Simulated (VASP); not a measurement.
## CaBr: single point with PBEsol

The system is CaBr.

```xyz
2
Lattice="3.9170 0.0000 0.0000 -1.9585 3.3922 0.0000 0.0000 0.0000 4.3410" Properties=species:S:1:pos:R:3 pbc="T T T"
Ca    0.0000    0.0000    0.0000
Br    0.0000    2.2615    2.1705
```

| Quantity | Value |
| --- | --- |
| Program | VASP 6.6.1 |
| Task | single point |
| Functional | PBEsol |
| Potentials or basis | VASP PAW PBE potentials, release 64 (Ca_sv, Br) |
| Cutoff | 520 eV |
| k mesh | 15 × 15 × 12 |
| Occupations | gaussian, width 0.15 eV |
| Spin | no spin polarisation |

```json
{
 "Pressure": "-1.5 GPa",
 "Band gap on the k mesh": "zero (an odd number of electrons rules out a gap without spin polarisation)"
}
```

Stress tensor (GPa, compression positive):
```
-1.57  0.00  0.00
 0.00 -1.57  0.00
 0.00  0.00 -1.37
```

Levels at points of the mesh, in eV from the Fermi level:
```csv
k point,band 5,band 6,band 7,band 8,band 9,band 10,band 11,band 12,band 13,band 14
"(0.00, 0.00, 0.00)",-17.61,-5.55,-4.56,-4.56,-1.87,0.44,2.32,2.32,2.82,2.82
"(0.00, 0.00, 0.50)",-17.41,-7.12,-4.49,-4.49,0.99,1.63,1.63,1.91,2.50,2.50
```

Run time: 69 s on 1 thread of Intel(R) Xeon(R) Platinum 8488C (Sapphire Rapids) (shared host), peak memory 0.31 GiB.

Caveat: the PAW data sets were made with another functional, which shifts forces and pressure a little; an odd number of electrons without spin polarisation forces a metal; a magnetic or distorted state may lie lower.
